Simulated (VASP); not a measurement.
BaSr3, 4 atoms in the cell. It takes space group Fm-3m (No. 225, cubic). The conventional cell has a = 9.750 Å, b = 9.750 Å, c = 9.750 Å, α = 90.00°, β = 90.00°, γ = 90.00°. Within 5.5 Å of Ba (site symmetry m-3m) lie 14 Sr at 4.22 to 4.88 Å. Within 5.5 Å of Sr (site symmetry -43m) lie 4 Ba at 4.22 Å and 10 Sr at 4.22 to 4.88 Å. Sr (site symmetry m-3m) has 8 Sr at 4.22 Å and 6 Ba at 4.88 Å within 5.5 Å. 

```yaml
Program: VASP 6.6.1
Task: single point
Functional: BLYP
Potentials_or_basis: VASP PAW PBE potentials, release 64 (Ba_sv, Sr_sv)
Cutoff: 500 eV
k_mesh: 5 × 5 × 5
Occupations: gaussian, width 0.01 eV
Spin: no spin polarisation
Dipole_correction: no
Further_INCAR_settings: ALGO = Normal; EDIFF = 1e-06; NBANDS = 28
```

Potentials or basis: VASP PAW PBE potentials, release 64 (Ba_sv, Sr_sv).

Launch:

```sh
$ cat potpaw_PBE.64/Ba_sv/POTCAR potpaw_PBE.64/Sr_sv/POTCAR > POTCAR
$ mpirun -np 1 vasp_std > vasp.out
```

Hardware: 1 thread of Intel Xeon 8481C (shared host).

Estimate the wall time of this run.

Run time: 2.1 min on 1 thread of Intel Xeon 8481C, with other jobs on the host, peak memory 0.36 GiB. Counts: scf iterations 14, k points 10.
